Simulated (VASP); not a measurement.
Wanted: the native input for a VASP 6.6.1 run.

```
Task                               : single point
Functional                         : HSE06
Potentials or basis                : VASP PAW PBE potentials, release 64 (Ga_d, N, Al)
Cutoff                             : 520 eV
k mesh                             : 4 × 3 × 4
Occupations                        : fermi-dirac, width 0.05 eV
Spin                               : no spin polarisation
Dipole correction                  : no
Grid for exact exchange (PRECFOCK) : Normal
Further INCAR settings             : ALGO = Normal; EDIFF = 1e-06; NBANDS = 21
Share of exact exchange            : 0.25
Screening parameter                : 0.2079 1/Å
```

AlGaN2:

```xyz
4
Lattice="2.2491 -2.2491 0.0000 0.0000 0.0000 4.4981 -2.2046 -2.2046 0.0000" Properties=species:S:1:pos:R:3 pbc="T T T"
Ga   -0.0132   -0.0132    4.4914
N    -1.1156   -1.1156    1.1761
N     1.1114   -1.1377    3.3342
Al    0.0090   -2.2401    2.2436
```

The input as run:

POSCAR

```
AlGaN2
1.0
    2.2490600000     -2.2490600000      0.0000000000
    0.0000000000      0.0000000000      4.4981210000
   -2.2046330000     -2.2046330000      0.0000000000
Ga N Al
1 2 1
Direct
    0.0000000000      0.9985060000      0.0059920000
    0.0000000000      0.2614690000      0.5060080000
    0.5000000000      0.7412430000      0.0059760000
    0.5000000000      0.4987820000      0.5060060000
```

INCAR.step1

```
PREC = Accurate
ENCUT = 520
EDIFF = 1E-5
ISMEAR = -1
SIGMA = 0.05
LREAL = False
LASPH = True
NELM = 120
ALGO = Normal
ISIF = 2
LWAVE = True
LCHARG = False
NBANDS = 21
GGA = PE
GGA_COMPAT = False
```

INCAR.step2

```
PREC = Accurate
ENCUT = 520
EDIFF = 1E-6
ISMEAR = -1
SIGMA = 0.05
LREAL = False
LASPH = True
NELM = 120
ALGO = Normal
ISIF = 2
LWAVE = False
LCHARG = False
GGA = PE
LHFCALC = True
HFSCREEN = 0.2079
PRECFOCK = Normal
NBANDS = 21
ISTART = 1
GGA_COMPAT = False
```

KPOINTS

```
Automatic mesh
0
Gamma
  4 3 4
```

Potentials or basis: VASP PAW PBE potentials, release 64 (Ga_d, N, Al).

Command:

```console
$ cat potpaw_PBE.64/Ga_d/POTCAR potpaw_PBE.64/N/POTCAR potpaw_PBE.64/Al/POTCAR > POTCAR
$ cp INCAR.step1 INCAR
$ mpirun -np 1 vasp_std > vasp.out
$ cp INCAR.step2 INCAR
$ mpirun -np 1 vasp_std > vasp.out
```

Results of the run:

| Property | Result |
| --- | --- |
| Pressure | -5.0 GPa |
| Largest force | 0.068 eV/Å |
| Band gap on the k mesh | 3.89 eV |

Caveat: the k points lie up to 0.50 Å⁻¹ apart; the PAW data sets were made with another functional, which shifts forces and pressure a little.

Wall time 35 min on 1 thread of AMD EPYC 7R43 64-Core Processor (Zen 3), with other jobs on the host, peak memory 0.24 GiB.
